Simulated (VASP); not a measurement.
## HC5: single point with LDA

HC5, a slab with vacuum:

```
C H
1.0
     2.49732    0.00000    0.00000
    -1.24866    2.16274    0.00000
     0.00000    0.00000   24.94595
C H
10 2
Direct
  0.00000 0.00000 0.32723
  0.66667 0.33333 0.34648
  0.66667 0.33333 0.40809
  0.33333 0.66667 0.42846
  0.33333 0.66667 0.48979
  0.00000 0.00000 0.51021
  0.00000 0.00000 0.57154
  0.66667 0.33333 0.59191
  0.66667 0.33333 0.65352
  0.33333 0.66667 0.67277
  0.33333 0.66667 0.71745
  0.00000 0.00000 0.28255
```

```
Program                : VASP 6.6.1
Task                   : single point
Functional             : LDA
Potentials or basis    : VASP PAW LDA potentials, release 64 (C, H)
Cutoff                 : 520 eV
k mesh                 : 12 × 12 × 1
Occupations            : gaussian, width 0.03 eV
Spin                   : no spin polarisation
Dipole correction      : yes
Further INCAR settings : ALGO = Normal; EDIFF = 1e-06; NBANDS = 33; NELMDL = -8
```

```json
{
  "Largest force": "0.054 eV/Å",
  "Band gap on the k mesh": "2.80 eV"
}
```

Forces in eV/Å, atoms in the order of the input:
```
C    0.000  0.000 -0.007
C    0.000  0.000 -0.005
C    0.000  0.000 -0.010
C    0.000  0.000  0.008
C    0.000  0.000  0.007
C    0.000  0.000 -0.007
C    0.000  0.000 -0.008
C    0.000  0.000  0.010
C    0.000  0.000  0.005
C    0.000  0.000  0.007
H    0.000  0.000  0.054
H    0.000  0.000 -0.054
```

Levels at points of the mesh, in eV from the valence-band top:
```
           k point  band 19  band 20  band 21  band 22  band 23  band 24
(0.00, 0.00, 0.00)    -0.67     0.00     0.00     2.80     2.92     4.17
(0.50, 0.00, 0.00)    -3.71    -2.95    -2.91     5.17     5.39     5.75
```

It took 2.4 min on 1 thread of Intel Xeon 8481C, on a shared host, peak memory 0.24 GiB.
